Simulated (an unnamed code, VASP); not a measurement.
Na: VASP beside the unnamed code

The input INCAR:

```
SYSTEM = Na
PREC     = Accurate       ! precision mode
ENCUT    = 520            ! plane-wave cutoff, eV
EDIFF    = 1E-6           ! SCF threshold, eV
ISMEAR   = -1             ! smearing method
SIGMA    = 0.1            ! smearing width, eV
LREAL    = .FALSE.        ! projectors in reciprocal space
LASPH    = .TRUE.         ! aspherical terms in the spheres
NELM     = 60             ! most SCF steps
ALGO     = Normal         ! electronic algorithm
ISIF     = 2              ! what is computed and relaxed
LWAVE    = .FALSE.        ! write WAVECAR
LCHARG   = .FALSE.        ! write CHGCAR
NBANDS   = 10             ! bands
```

Contents of KPOINTS:

```
regular mesh
0
G
  18 18 18
  0 0 0
```

The input POSCAR:

```
Na
1.0
   -2.0012970972      2.0012970972      2.0012970972
    2.0012970972     -2.0012970972      2.0012970972
    2.0012970972      2.0012970972     -2.0012970972
Na
1
Direct
    0.0000000000      0.0000000000      0.0000000000
```

Input for the unnamed code:

```yaml
crystal:
  lattice:
    - [-2.0012970972, 2.0012970972, 2.0012970972]
    - [2.0012970972, -2.0012970972, 2.0012970972]
    - [2.0012970972, 2.0012970972, -2.0012970972]
  atoms:
    - { symbol: Na, position: [0.0, 0.0, 0.0] }
hamiltonian:
  xc: lda
  pseudopotentials:
    kind: paw
    paw:
      Na: "pseudopotentials/Na.paw"
basis:
  ecutwfc: 420
  fft_grid_basis: typed
kpoints:
  mp_grid: { grid: [18, 18, 18], shift: [0, 0, 0] }
magnetization:
  spin_polarized: false
scf:
  occupations: { method: fermi_dirac, width: 0.1 }
output:
  stress: true
```

Alike in both runs: task single point; functional LDA; k mesh 18 × 18 × 18; occupations fermi-dirac, width 0.1 eV; no spin polarisation.

|  | VASP | unnamed code |
| --- | --- | --- |
| version | VASP 6.6.1 | unnamed code |
| potentials or method | VASP PAW LDA potentials, release 64 (Na_pv), cutoff 520 eV | plane waves (420 eV) with PAW, scalar-relativistic |
| valence electrons in the cell | 7 | 9 |

|  | VASP | unnamed code | unnamed code less VASP |
| --- | --- | --- | --- |
| pressure (GPa) | 0.3 | 0.4 | +0.04 |

LDA's correlation is that of Perdew and Zunger in VASP and of Perdew and Wang (1992) in the unnamed code. VASP's potentials hold 7 valence electrons a cell and the unnamed code's 9, so a difference there can come from the potentials and not from the codes.
